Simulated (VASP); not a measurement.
# SnBrCl3 (R-3c) in VASP: single point with PBE

Aim: the single point of SnBrCl3 with PBE.

Everything below comes from runs of VASP 6.6.1. Logs are shortened: lines on timing, memory, paths and dates and some standing lists are left out, and cuts for length are marked.

### Step 1. The cell of the first run

The structure is trigonal, space group R-3c (No. 167). The conventional cell has a = 7.257 Å, b = 7.257 Å, c = 19.351 Å, α = 90.00°, β = 90.00°, γ = 120.00°. Within 3.5 Å of Sn (site symmetry -3) lie 6 Cl at 2.65 Å. Within 4.6 Å of Br (site symmetry 32) lie 12 Cl at 3.49 to 3.85 Å and 6 Sn at 4.49 Å. Cl (site symmetry 2) has 2 Sn at 2.65 Å and 4 Br at 3.49 to 3.85 Å and 8 Cl at 3.64 to 3.85 Å within 3.9 Å.

The cell was generated, and may not be a known phase.

### Step 2. Single point, PBE

INCAR reads:

```
SYSTEM = SnBrCl3
  ALGO = Normal
  EDIFF = 1E-6
  ENCUT = 500
  GGA = PE
  GGA_COMPAT = .False.
  ISIF = 2
  ISMEAR = 0
  LASPH = .True.
  LCHARG = .False.
  LREAL = .False.
  LWAVE = .False.
  NBANDS = 53
  NELM = 120
  PREC = Accurate
  SIGMA = 0.15
```

KPOINTS reads:

```
k-points
0
Gamma
  2 2 2
  0 0 0
```

POSCAR reads:

```
SnBrCl3
1.0
    3.6284621641      2.0948936086      6.4503641450
   -3.6284621641      2.0948936086      6.4503641450
    0.0000000000     -4.1897872129      6.4503641464
Sn Br Cl
2 2 6
Direct
    0.5000000000      0.5000000000      0.5000000000
    0.0000000000      0.0000000000      0.0000000000
    0.7500000000      0.7500000000      0.7500000000
    0.2500000000      0.2500000000      0.2500000000
    0.7500000000      0.2696059851      0.2303940149
    0.2303940149      0.7500000000      0.2696059851
    0.7303940149      0.7696059851      0.2500000000
    0.2500000000      0.7303940149      0.7696059851
    0.7696059851      0.2500000000      0.7303940149
    0.2696059851      0.2303940149      0.7500000000
```

Potentials or basis: VASP PAW PBE potentials, release 64 (Sn_d, Br, Cl).

Started as:

```
$ cat potpaw_PBE.64/Sn_d/POTCAR potpaw_PBE.64/Br/POTCAR potpaw_PBE.64/Cl/POTCAR > POTCAR
$ mpirun -np 1 vasp_std > vasp.out
```

OUTCAR:

```text
SYSTEM = SnBrCl3
   EDIFF = 1E-6
   ENCUT = 500
   GGA = PE
   ISIF = 2
   ISMEAR = 0
   LASPH = .True.
   LREAL = .False.
   NELM = 120
   PREC = Accurate

 ion  position               nearest neighbor table
   1  0.500  0.500  0.500-   7 2.65  10 2.65   8 2.65   5 2.65   9 2.65   6 2.65
   2  0.000  0.000  0.000-   7 2.65  10 2.65   9 2.65   6 2.65   5 2.65   8 2.65
   3  0.750  0.750  0.750-
   4  0.250  0.250  0.250-
   5  0.750  0.270  0.230-   1 2.65   2 2.65
   6  0.230  0.750  0.270-   2 2.65   1 2.65
   7  0.730  0.770  0.250-   1 2.65   2 2.65
   8  0.250  0.730  0.770-   1 2.65   2 2.65
   9  0.770  0.250  0.730-   2 2.65   1 2.65
  10  0.270  0.230  0.750-   1 2.65   2 2.65

  LATTYP: Found a trigonal (rhomboedric) cell.
 ALAT       =     7.6916522614
 COS(alpha) =     0.5549222232

  Lattice vectors:

 A1 = (   3.6284621641,   2.0948936086,   6.4503641450)
 A2 = (  -3.6284621641,   2.0948936086,   6.4503641450)
 A3 = (   0.0000000000,  -4.1897872129,   6.4503641464)

Analysis of symmetry for initial positions (statically):
=====================================================================
 Subroutine PRICEL returns:
 Original cell was already a primitive cell.

 Routine SETGRP: Setting up the symmetry group for a
 trigonal (rhombohedral) supercell.

 Subroutine GETGRP returns: Found 12 space group operations
 (whereof  6 operations were pure point group operations)
 out of a pool of 12 trial point group operations.

The static configuration has the point symmetry S_6 .
 The point group associated with its full space group is D_3d.

Analysis of symmetry for dynamics (positions and initial velocities):
=====================================================================
 Subroutine PRICEL returns:
 Original cell was already a primitive cell.

 Routine SETGRP: Setting up the symmetry group for a
 trigonal (rhombohedral) supercell.

 Subroutine GETGRP returns: Found 12 space group operations
 (whereof  6 operations were pure point group operations)
 out of a pool of 12 trial point group operations.

The dynamic configuration has the point symmetry S_6 .
 The point group associated with its full space group is D_3d.

 Subroutine INISYM returns: Found 12 space group operations
 (whereof  6 operations are pure point group operations),
 and found     1 'primitive' translations

----------------------------------------------------------------------------------------

                                     Primitive cell

  volume of cell :     294.1847

  direct lattice vectors                    reciprocal lattice vectors
     3.628462164  2.094893609  6.450364145     0.137799425  0.079558535  0.051676669
    -3.628462164  2.094893609  6.450364145    -0.137799425  0.079558535  0.051676669
     0.000000000 -4.189787213  6.450364146     0.000000000 -0.159117070  0.051676669

  length of vectors
     7.691652261  7.691652261  7.691652261     0.167298297  0.167298297  0.167298297

  position of ions in fractional coordinates (direct lattice)
     0.500000000  0.500000000  0.500000000
     0.000000000  0.000000000  0.000000000
     0.750000000  0.750000000  0.750000000
     0.250000000  0.250000000  0.250000000
     0.750000000  0.269605985  0.230394015
     0.230394015  0.750000000  0.269605985
     0.730394015  0.769605985  0.250000000
     0.250000000  0.730394015  0.769605985
     0.769605985  0.250000000  0.730394015
     0.269605985  0.230394015  0.750000000

  ion indices of the primitive-cell ions
   primitive index   ion index
                 1           1
                 2           2
                 3           3
                 4           4
                 5           5
                 6           6
                 7           7
                 8           8
                 9           9
                10          10

----------------------------------------------------------------------------------------

 KPOINTS: k-points

Automatic generation of k-mesh.
 Grid dimensions read from file:
 generate k-points for:    2    2    2

 Generating k-lattice:

  Cartesian coordinates                     Fractional coordinates (reciprocal lattice)
     0.068899713  0.039779268  0.025838335     0.500000000  0.000000000  0.000000000
    -0.068899713  0.039779268  0.025838335     0.000000000  0.500000000  0.000000000
     0.000000000 -0.079558535  0.025838335     0.000000000  0.000000000  0.500000000

  Length of vectors
     0.083649149  0.083649149  0.083649149

  Shift w.r.t. Gamma in fractional coordinates (k-lattice)
     0.000000000  0.000000000  0.000000000

 Subroutine IBZKPT returns following result:
 ===========================================

 Found      4 irreducible k-points:

 Following reciprocal coordinates:
            Coordinates               Weight
  0.000000  0.000000  0.000000      1.000000
  0.500000  0.000000 -0.000000      3.000000
  0.500000  0.500000 -0.000000      3.000000
  0.500000  0.500000  0.500000      1.000000
   k-points           NKPTS =      4   k-points in BZ     NKDIM =      4   number of bands    NBANDS=     53
   number of dos      NEDOS =    301   number of ions     NIONS =     10
   total plane-waves  NPLWV = 175616
   dimension x,y,z NGX =    56 NGY =   56 NGZ =   56
   dimension x,y,z NGXF=   112 NGYF=  112 NGZF=  112
   ions per type =               2   2   6
   NGX,Y,Z   is equivalent  to a cutoff of  12.10, 12.10, 12.10 a.u.
   NGXF,Y,Z  is equivalent  to a cutoff of  24.21, 24.21, 24.21 a.u.
 SYSTEM =  SnBrCl3
   PREC   = accura    normal or accurate (medium, high low for compatibility)
   ISTART =      0    job   : 0-new  1-cont  2-samecut
   ICHARG =      2    charge: 1-file 2-atom 10-const
   ISPIN  =      1    spin polarized calculation?
   LNONCOLLINEAR =      F non collinear calculations
   LSORBIT =      F    spin-orbit coupling
   LASPH  =      T    aspherical Exc in radial PAW
   ENCUT  =  500.0 eV  36.75 Ry    6.06 a.u.  14.02 14.02 14.02*2*pi/ulx,y,z
   NELM   =    120;   NELMIN=  2; NELMDL= -5     # of ELM steps
   EDIFF  = 0.1E-05   stopping-criterion for ELM
   LREAL  =      F    real-space projection
   EDIFFG = 0.1E-04   stopping-criterion for IOM
   NSW    =      0    number of steps for IOM
   IBRION =     -1    ionic relax: 0-MD 1-quasi-New 2-CG
   NFREE  =      0    steps in history (QN), initial steepest desc. (CG)
   ISIF   =      2    stress and relaxation
   ISYM   =      2    0-nonsym 1-usesym 2-fastsym
   POTIM  = 0.5000    time-step for ionic-motion
   TEBEG  =    0.0;   TEEND  =   0.0 temperature during run
   PSTRESS=    0.0 pullay stress
   NELECT =      84.0000    total number of electrons
   NUPDOWN=      -1.0000    fix difference up-down
   EMIN   =  10.00;   EMAX   =-10.00  energy-range for DOS
   EFERMI =   0.00;   METHOD = LEGACY
   ISMEAR =     0;   SIGMA  =   0.15  broadening in eV -4-tet -1-fermi 0-gaus
   EFERMI_NEDOS =   21; number of points for ismear=-14 and -15
   IALGO  =     38    algorithm
   IMIX   =      4    mixing-type and parameters
     AMIX     =   0.40;   BMIX     =  1.00
     AMIX_MAG =   1.60;   BMIX_MAG =  1.00
  volume/ion in A,a.u.               =      29.42       198.53
  Fermi-wavevector in a.u.,A,eV,Ry     =   1.078023  2.037168 15.811779  1.162133
  Thomas-Fermi vector in A             =   2.213950
   LORBIT       =      0    0 simple, 1 ext, 2 COOP (PROOUT), +10 PAW based schemes
   GGA     = PE    functional components
   LHFCALC =     F    Hartree Fock is set to
   AEXX    =    0.0000 exact exchange contribution
   IVDW    =     0    specifies the selected vdW correction
   LEPSILON=     F    determine dielectric tensor
   LRPA    =     F    only Hartree local field effects (RPA)
 non-spin polarized calculation
 Gauss-broadening in eV      SIGMA  =   0.15
  energy-cutoff  :      500.00
  volume of cell :      294.18
 maximum number of plane-waves:      7494
   NGX = 29   NGY = 29   NGZ = 29

 number of electron      84.0000007 magnetization

 Free energy of the ion-electron system (eV)
  ---------------------------------------------------
  ext. energy  EPLUGINS =         0.00000000
  ---------------------------------------------------
  free energy    TOTEN  =       -25.81165072 eV

  energy without entropy =      -25.54873253  energy(sigma->0) =      -25.68019163

 E-fermi :   0.6638     XC(G=0):  -8.2823

 val. band max:        0.6547450347   @ k =   0.0000   0.0000   0.0000
 cond. band min:       0.6811503482   @ k =   0.5000   0.5000   0.5000
 fundamental gap:      0.0264053135
 Fermi energy:         0.6637861456

 k-point     1 :       0.0000    0.0000    0.0000
  band No.  band energies     occupation
      1     -20.2683      2.00000
      2     -20.2683      2.00000
      3     -20.2408      2.00000
      4     -20.2408      2.00000
      5     -20.1919      2.00000
      6     -20.1919      2.00000
[... 45 lines left out ...]
     52       8.4842      0.00000
     53       8.4844      0.00000

 k-point     2 :       0.5000    0.0000   -0.0000
  band No.  band energies     occupation
      1     -20.2546      2.00000
      2     -20.2546      2.00000
      3     -20.2546      2.00000
      4     -20.2546      2.00000
      5     -20.1915      2.00000
      6     -20.1915      2.00000
[... 45 lines left out ...]
     52       8.9793      0.00000
     53       9.3851      0.00000

 k-point     3 :       0.5000    0.5000   -0.0000
  band No.  band energies     occupation
      1     -20.2683      2.00000
      2     -20.2593      2.00000
      3     -20.2502      2.00000
      4     -20.2408      2.00000
      5     -20.1920      2.00000
      6     -20.1916      2.00000
[... 45 lines left out ...]
     52       9.1059      0.00000
     53       9.7579      0.00000

 k-point     4 :       0.5000    0.5000    0.5000
  band No.  band energies     occupation
      1     -20.2546      2.00000
      2     -20.2546      2.00000
      3     -20.2546      2.00000
      4     -20.2546      2.00000
      5     -20.1915      2.00000
      6     -20.1915      2.00000
[... 45 lines left out ...]
     52       8.9271      0.00000
     53       9.5392      0.00000

------------------------ aborting loop because EDIFF is reached ----------------------------------------

  FORCE on cell =-STRESS in cart. coord.  units (eV):
  Direction    XX          YY          ZZ          XY          YZ          ZX
  --------------------------------------------------------------------------------------
  -------------------------------------------------------------------------------------
  Total        0.0632449      0.0632449     -0.4023631     -0.0000000     -0.0000000     -0.0000000
  in kB        0.3444417      0.3444417     -2.1913343     -0.0000000     -0.0000000     -0.0000000
  external PRESSURE =      -0.5008170 kB  Pullay stress =       0.0000000 kB

 VOLUME and BASIS-vectors are now :
 -----------------------------------------------------------------------------
  energy-cutoff  :      500.00
  volume of cell :      294.18
      direct lattice vectors                 reciprocal lattice vectors
     3.628462164  2.094893609  6.450364145     0.137799425  0.079558535  0.051676669
    -3.628462164  2.094893609  6.450364145    -0.137799425  0.079558535  0.051676669
     0.000000000 -4.189787213  6.450364146     0.000000000 -0.159117070  0.051676669

 POSITION                                       TOTAL-FORCE (eV/Angst)
 -----------------------------------------------------------------------------------
      0.00000      0.00000      9.67555         0.000000     -0.000000      0.000000
      0.00000      0.00000      0.00000         0.000000     -0.000000      0.000000
      0.00000      0.00000     14.51332        -0.000000     -0.000000      0.000000
      0.00000      0.00000      4.83777         0.000000     -0.000000      0.000000
      1.74309      1.17066      8.06296         0.009542     -0.016526      0.000000
     -1.88537      0.92423      8.06296         0.009542      0.016526     -0.000000
     -0.14228      2.09489     11.28814         0.019083     -0.000000     -0.000000
     -1.74309     -1.17066     11.28814        -0.009542      0.016526     -0.000000
      1.88537     -0.92423     11.28814        -0.009542     -0.016526      0.000000
      0.14228     -2.09489      8.06296        -0.019083     -0.000000      0.000000
 -----------------------------------------------------------------------------------
    total drift:                               -0.000000     -0.000000      0.000000

  FREE ENERGIE OF THE ION-ELECTRON SYSTEM (eV)
  ---------------------------------------------------
  free  energy   TOTEN  =       -25.8116507156 eV

  energy  without entropy=      -25.5487325350  energy(sigma->0) =      -25.68019163
```

Run time: 2.6 min. Hardware: 1 thread of Intel Xeon (Emerald Rapids), shared host; peak memory 0.44 GiB.

Results:

| Quantity | Value |
| --- | --- |
| Free energy | -25.8117 eV |
| Pressure | -0.1 GPa |
| Largest force | 0.019 eV/Å |
| Band gap on the k mesh | zero (bands 42 and 43 overlap by 0.10 eV) |

Forces in eV/Å, atoms in the order of the input:
```
Sn   0.000  0.000  0.000
Sn   0.000  0.000  0.000
Br   0.000  0.000  0.000
Br   0.000  0.000  0.000
Cl   0.010 -0.017  0.000
Cl   0.010  0.017  0.000
Cl   0.019  0.000  0.000
Cl  -0.010  0.017  0.000
Cl  -0.010 -0.017  0.000
Cl  -0.019  0.000  0.000
```

Stress tensor (GPa, compression positive):
```
 0.03  0.00  0.00
 0.00  0.03  0.00
 0.00  0.00 -0.22
```

Caveat: the k points lie up to 0.53 Å⁻¹ apart; semilocal functionals underestimate gaps, and a narrow one can read as zero; spin-orbit coupling is left out, which moves the levels of the heavy elements.

The gap in the log of VASP goes by the Fermi energy; the results here count the filled bands.